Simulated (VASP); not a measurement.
A run of VASP 6.6.1 is set up as follows.

INCAR

```
PREC     = Accurate       # precision mode
ENCUT    = 520            # plane-wave cutoff, eV
EDIFF    = 1E-6           # SCF threshold, eV
ISMEAR   = -1             # smearing method
SIGMA    = 0.1            # smearing width, eV
LREAL    = False          # projectors in reciprocal space
LASPH    = True           # aspherical terms in the spheres
NELM     = 80             # most SCF steps
ALGO     = Normal         # electronic algorithm
ISIF     = 2              # what is computed and relaxed
LWAVE    = False          # write WAVECAR
LCHARG   = False          # write CHGCAR
GGA      = PE             # functional
NBANDS   = 33             # bands
```

File KPOINTS:

```
Automatic mesh
0
Gamma
  9 9 5
```

Contents of POSCAR:

```
MnHg
1.0
    3.3150000000      0.0000000000      0.0000000000
    0.0000000000      3.3150000000      0.0000000000
    0.0000000000      0.0000000000      6.6300000000
Mn Hg
2 2
Direct
    0.5000000000      0.5000000000      0.2500000000
    0.5000000000      0.5000000000      0.7500000000
    0.0000000000      0.0000000000      0.0000000000
    0.0000000000      0.0000000000      0.5000000000
```

Potentials or basis: VASP PAW PBE potentials, release 64 (Mn_pv, Hg).

Run with:

```bash
$ cat potpaw_PBE.64/Mn_pv/POTCAR potpaw_PBE.64/Hg/POTCAR > POTCAR
$ mpirun -np 1 vasp_std > vasp.out
```

Question: What does it give for the pressure?

Answer: -13.7 GPa.

Question: Estimate the band gap on the k mesh.

Answer: Zero (bands 25 and 26 overlap by 0.61 eV).

Caveat: the cell stands under tension; spin-orbit coupling is left out, which moves the levels of the heavy elements; the run has no spin polarisation. Spin polarisation is off, so any magnetic state and its effect on volume and gap are missing.

Cost: the PBE single point behind this (4 atoms in its input) took 2 min of wall time on one MPI rank of Intel Xeon 8259CL. The host was shared with other jobs, which can slow a run.
